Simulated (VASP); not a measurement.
# CmSi (Cmcm) in VASP: further runs

Runs on CmSi. Level: PBE. Tasks: single point.

Everything below comes from runs of VASP 6.6.1. Logs are shortened: lines on timing, memory, paths and dates and some standing lists are left out, and cuts for length are marked.

## Step 1: The cell of the first run

The structure is orthorhombic, space group Cmcm (No. 63). The conventional cell has a = 4.239 Å, b = 11.202 Å, c = 4.177 Å, α = 90.00°, β = 90.00°, γ = 90.00°. Within 4.3 Å of Cm (site symmetry m2m) lie 7 Si at 3.11 to 3.26 Å and 10 Cm at 3.79 to 4.24 Å. Si (site symmetry m2m) has 2 Si at 2.53 Å and 7 Cm at 3.11 to 3.26 Å within 3.3 Å.

## Step 2: Single point, PBE, collinear spin

INCAR reads:

```
PREC = Accurate
ENCUT = 520
EDIFF = 1E-6
ISMEAR = 0
SIGMA = 0.05
LREAL = F
LASPH = T
NELM = 150
ALGO = Normal
ISIF = 2
LWAVE = F
LCHARG = T
ISPIN = 2
MAGMOM = 7 7 0 0
LORBIT = 11
LMAXMIX = 6
GGA = PE
LELF = T
LVHAR = T
NBANDS = 34
```

KPOINTS reads:

```
Automatic mesh
0
Gamma
  6 6 4
```

POSCAR reads:

```
CmSi
1.0
    2.1195494662     -5.6009852594      0.0000000000
    2.1195494662      5.6009852594      0.0000000000
    0.0000000000      0.0000000000      4.1770397312
Cm Si
2 2
Direct
    0.8547500000      0.1452500000      0.2500000000
    0.1452500000      0.8547500000      0.7500000000
    0.5640000000      0.4360000000      0.2500000000
    0.4360000000      0.5640000000      0.7500000000
```

Potentials or basis: VASP PAW PBE potentials, release 64 (Cm, Si).

The run is started by

```bash
$ cat potpaw_PBE.64/Cm/POTCAR potpaw_PBE.64/Si/POTCAR > POTCAR
$ mpirun -np 1 vasp_std > vasp.out
```

OUTCAR:

```text
PREC = Accurate
   ENCUT = 520
   EDIFF = 1E-6
   ISMEAR = 0
   LREAL = F
   LASPH = T
   NELM = 150
   ISIF = 2
   ISPIN = 2
   LORBIT = 11
   GGA = PE

 ion  position               nearest neighbor table
   1  0.855  0.145  0.250-   4 3.11   4 3.11   4 3.11   4 3.11   3 3.16   3 3.16   3 3.26
   2  0.145  0.855  0.750-   3 3.11   3 3.11   3 3.11   3 3.11   4 3.16   4 3.16   4 3.26
   3  0.564  0.436  0.250-   4 2.53   4 2.53   2 3.11   2 3.11   2 3.11   2 3.11   1 3.16   1 3.16
                             1 3.26
   4  0.436  0.564  0.750-   3 2.53   3 2.53   1 3.11   1 3.11   1 3.11   1 3.11   2 3.16   2 3.16
                             2 3.26

  LATTYP: Found a base centered orthorhombic cell.
 ALAT       =     4.2390989324
 B/A-ratio  =     2.6425357599
 C/A-ratio  =     0.9853602848

  Lattice vectors:

 A1 = (   2.1195494662,  -5.6009852594,   0.0000000000)
 A2 = (   2.1195494662,   5.6009852594,   0.0000000000)
 A3 = (   0.0000000000,   0.0000000000,   4.1770397312)

Analysis of symmetry for initial positions (statically):
=====================================================================
 Subroutine PRICEL returns:
 Original cell was already a primitive cell.

 Routine SETGRP: Setting up the symmetry group for a
 base centered orthorhombic supercell.

 Subroutine GETGRP returns: Found  8 space group operations
 (whereof  4 operations were pure point group operations)
 out of a pool of  8 trial point group operations.

The static configuration has the point symmetry C_2h.
 The point group associated with its full space group is D_2h.

Analysis of symmetry for dynamics (positions and initial velocities):
=====================================================================
 Subroutine PRICEL returns:
 Original cell was already a primitive cell.

 Routine SETGRP: Setting up the symmetry group for a
 base centered orthorhombic supercell.

 Subroutine GETGRP returns: Found  8 space group operations
 (whereof  4 operations were pure point group operations)
 out of a pool of  8 trial point group operations.

The dynamic configuration has the point symmetry C_2h.
 The point group associated with its full space group is D_2h.

Analysis of structural, dynamic, and magnetic symmetry:
=====================================================================
 Subroutine PRICEL returns:
 Original cell was already a primitive cell.
[... 136 lines left out ...]
  Thomas-Fermi vector in A             =   2.382680
   LORBIT       =     11    0 simple, 1 ext, 2 COOP (PROOUT), +10 PAW based schemes
   GGA     = PE    functional components
   LHFCALC =     F    Hartree Fock is set to
   AEXX    =    0.0000 exact exchange contribution
   IVDW    =     0    specifies the selected vdW correction
   LEPSILON=     F    determine dielectric tensor
   LRPA    =     F    only Hartree local field effects (RPA)
 spin polarized calculation
 Gauss-broadening in eV      SIGMA  =   0.05
  energy-cutoff  :      520.00
  volume of cell :       99.18
 maximum number of plane-waves:      2696
 NGX is ok and might be reduce to    48
   NGX = 23   NGY = 23   NGZ = 15

 number of electron      44.0000000 magnetization       9.9162439

 number of electron      44.0000000 magnetization      15.2329506

 Free energy of the ion-electron system (eV)
  ---------------------------------------------------
  ext. energy  EPLUGINS =         0.00000000
  ---------------------------------------------------
  free energy    TOTEN  =       -48.62051698 eV

  energy without entropy =      -48.61779084  energy(sigma->0) =      -48.61915391

 E-fermi :   8.4018     XC(G=0): -10.5107

 val. band max:        8.3995710271   @ k =   0.5000  -0.0000   0.0000
 cond. band min:       8.4024015018   @ k =  -0.3333   0.3333   0.2500
 fundamental gap:      0.0028304746
 Fermi energy:         8.4018285935

 spin component 1

 k-point     1 :       0.0000    0.0000    0.0000
  band No.  band energies     occupation
      1     -43.6880      1.00000
      2     -43.6675      1.00000
      3     -13.7178      1.00000
      4     -13.5138      1.00000
      5     -13.5031      1.00000
      6     -13.3869      1.00000
[... 877 lines left out ...]
     33      10.4918      0.00000
     34      11.1655      0.00000

 [... further k-points ...]

 spin component 2

 k-point     1 :       0.0000    0.0000    0.0000
  band No.  band energies     occupation
      1     -39.9003      1.00000
      2     -39.8748      1.00000
      3     -10.9438      1.00000
      4     -10.7075      1.00000
      5     -10.6957      1.00000
      6     -10.5588      1.00000
[... 877 lines left out ...]
     33      11.6852      0.00000
     34      12.4110      0.00000

 [... further k-points ...]
[... 5 lines left out ...]
  --------------------------------------------------------------------------------------
  -------------------------------------------------------------------------------------
  Total       -2.7965586     -4.3705315     -4.7991718      0.0000000     -0.0000000      0.0000000
  in kB      -45.1780953    -70.6054541    -77.5300907      0.0000000     -0.0000000      0.0000000
  external PRESSURE =     -64.4378801 kB  Pullay stress =       0.0000000 kB

 VOLUME and BASIS-vectors are now :
 -----------------------------------------------------------------------------
  energy-cutoff  :      520.00
  volume of cell :       99.18
      direct lattice vectors                 reciprocal lattice vectors
     2.119549466 -5.600985259  0.000000000     0.235899189 -0.089270008  0.000000000
     2.119549466  5.600985259  0.000000000     0.235899189  0.089270008  0.000000000
     0.000000000  0.000000000  4.177039731     0.000000000  0.000000000  0.239403995

 POSITION                                       TOTAL-FORCE (eV/Angst)
 -----------------------------------------------------------------------------------
      2.11955     -3.97390      1.04426         0.000000     -0.295008      0.000000
      2.11955      3.97390      3.13278         0.000000      0.295008     -0.000000
      2.11955     -0.71693      1.04426         0.000000     -0.130663     -0.000000
      2.11955      0.71693      3.13278         0.000000      0.130663     -0.000000
 -----------------------------------------------------------------------------------
    total drift:                                0.000000     -0.000000     -0.000000

  FREE ENERGIE OF THE ION-ELECTRON SYSTEM (eV)
  ---------------------------------------------------
  free  energy   TOTEN  =       -48.6205169837 eV

  energy  without entropy=      -48.6177908373  energy(sigma->0) =      -48.61915391

 total charge

# of ion       s       p       d       f       tot
--------------------------------------------------
    1        2.163   6.230   0.759   6.952  16.105
    2        2.163   6.230   0.759   6.952  16.105
    3        0.766   0.848   0.000   0.000   1.614
    4        0.766   0.848   0.000   0.000   1.614
--------------------------------------------------
tot          5.859  14.155   1.519  13.904  35.437

 magnetization (x)

# of ion       s       p       d       f       tot
--------------------------------------------------
    1        0.031  -0.069   0.330   6.687   6.979
    2        0.031  -0.069   0.330   6.687   6.979
    3       -0.018  -0.030   0.000   0.000  -0.048
    4       -0.018  -0.030   0.000   0.000  -0.048
--------------------------------------------------
tot          0.027  -0.199   0.661  13.374  13.862
```

Run time: 8 min. Hardware: 1 thread of Intel Xeon 6975P-C (Granite Rapids), shared host; peak memory 0.47 GiB.

What came out:

* Free energy: -48.6205 eV
* Pressure: -6.4 GPa
* Largest force: 0.295 eV/Å
* Net moment: 15.23 μB per cell
* Site moments: Cm +6.98; Si -0.05 μB
* Valence electrons inside the program's atomic spheres: Cm 16.11; Si 1.61

Forces on the atoms (eV/Å):
```
Cm   0.000 -0.295  0.000
Cm   0.000  0.295  0.000
Si   0.000 -0.131  0.000
Si   0.000  0.131  0.000
```

Stress tensor (GPa, compression positive):
```
-4.52  0.00  0.00
 0.00 -7.06  0.00
 0.00  0.00 -7.75
```

Caveat: the k points lie up to 0.38 Å⁻¹ apart; the magnetic or orbital state may not be the lowest; spin-orbit coupling is left out, which moves the levels of the heavy elements.

## Step 3: Single point, PBE, collinear spin (23.79 Å³/atom)

This run uses another cell than the first one, of 23.79 Å³/atom.

INCAR reads:

```
PREC     = Accurate       # precision mode
ENCUT    = 520            # plane-wave cutoff, eV
EDIFF    = 1E-7           # SCF threshold, eV
ISMEAR   = 0              # smearing method
SIGMA    = 0.05           # smearing width, eV
LREAL    = F              # projectors in reciprocal space
LASPH    = T              # aspherical terms in the spheres
NELM     = 150            # most SCF steps
ALGO     = Normal         # electronic algorithm
ISIF     = 2              # what is computed and relaxed
LWAVE    = F              # write WAVECAR
LCHARG   = F              # write CHGCAR
ISPIN    = 2              # spin polarisation
MAGMOM   = 7.53 7.53 0 0  # initial moments
LORBIT   = 11             # projections on sites
LMAXMIX  = 6              # l up to which the mixer works
GGA      = PE             # functional
NBANDS   = 34             # bands
```

KPOINTS is that of step 2.

POSCAR reads:

```
CmSi
1.0
    2.1826736147     -5.4612631494      0.0000000000
    2.1826736147      5.4612631494      0.0000000000
    0.0000000000      0.0000000000      3.9919458900
Cm Si
2 2
Direct
    0.8596106648      0.1403893352      0.2500000000
    0.1403893352      0.8596106648      0.7500000000
    0.5706006761      0.4293993239      0.2500000000
    0.4293993239      0.5706006761      0.7500000000
```

Potentials or basis: VASP PAW PBE potentials, release 64 (Cm, Si).

The run is started by

```bash
$ cat potpaw_PBE.64/Cm/POTCAR potpaw_PBE.64/Si/POTCAR > POTCAR
$ mpirun -np 1 vasp_std > vasp.out
```

Run time: 5.4 min. Hardware: 1 thread of Intel Xeon 6975P-C (Granite Rapids), shared host; peak memory 0.44 GiB.

The run converged. Its results:

```yaml
Free_energy: -48.8073 eV
Pressure: -4.3 GPa
Largest_force: 0.056 eV/Å
Net_moment: 14.78 μB per cell
Site_moments: Cm +6.90; Si -0.06 μB
Valence_electrons_inside_the_program's_atomic_spheres: Cm 16.14; Si 1.63
```

Forces in eV/Å, atoms in the order of the input:
```
Cm   0.000  0.056  0.000
Cm   0.000 -0.056  0.000
Si   0.000  0.005  0.000
Si   0.000 -0.005  0.000
```

Stress tensor (GPa, compression positive):
```
-4.70  0.00  0.00
 0.00 -4.03  0.00
 0.00  0.00 -4.22
```

Levels at points of the mesh, in eV from the Fermi level:
Spin up:
```csv
k point,band 28,band 29,band 30,band 31,band 32,band 33
"(0.00, 0.00, 0.00)",-1.48,0.16,0.96,1.40,2.39,2.54
"(0.50, 0.00, 0.00)",-1.46,-0.06,0.55,1.23,2.05,2.17
"(0.50, 0.50, 0.00)",-1.52,-0.90,1.46,1.62,1.81,2.40
"(0.00, 0.00, 0.50)",-2.18,-1.15,-1.15,2.60,2.60,3.63
"(0.50, 0.00, 0.50)",-2.03,-0.55,-0.55,2.75,2.75,3.51
"(0.50, 0.50, 0.50)",-1.34,-0.27,-0.27,1.31,1.31,1.90
```
Spin down:
| k point | band 12 | band 13 | band 14 | band 15 | band 16 | band 17 | band 18 | band 19 |
| --- | --- | --- | --- | --- | --- | --- | --- | --- |
| (0.00, 0.00, 0.00) | -2.07 | -1.94 | -1.01 | 0.20 | 0.56 | 0.68 | 0.72 | 0.80 |
| (0.50, 0.00, 0.00) | -2.56 | -2.48 | -1.58 | 0.38 | 0.62 | 0.69 | 0.82 | 0.86 |
| (0.50, 0.50, 0.00) | -1.88 | -1.87 | -1.06 | -0.61 | 0.02 | 0.75 | 0.76 | 0.88 |
| (0.00, 0.00, 0.50) | -2.81 | -1.89 | -1.89 | -0.27 | -0.27 | 0.80 | 0.80 | 0.89 |
| (0.50, 0.00, 0.50) | -2.83 | -1.71 | -1.71 | 0.53 | 0.53 | 0.85 | 0.85 | 1.02 |
| (0.50, 0.50, 0.50) | -3.56 | -1.58 | -1.58 | 0.19 | 0.19 | 0.62 | 0.62 | 0.89 |

Caveat: the k points lie up to 0.39 Å⁻¹ apart; the magnetic or orbital state may not be the lowest; spin-orbit coupling is left out, which moves the levels of the heavy elements.
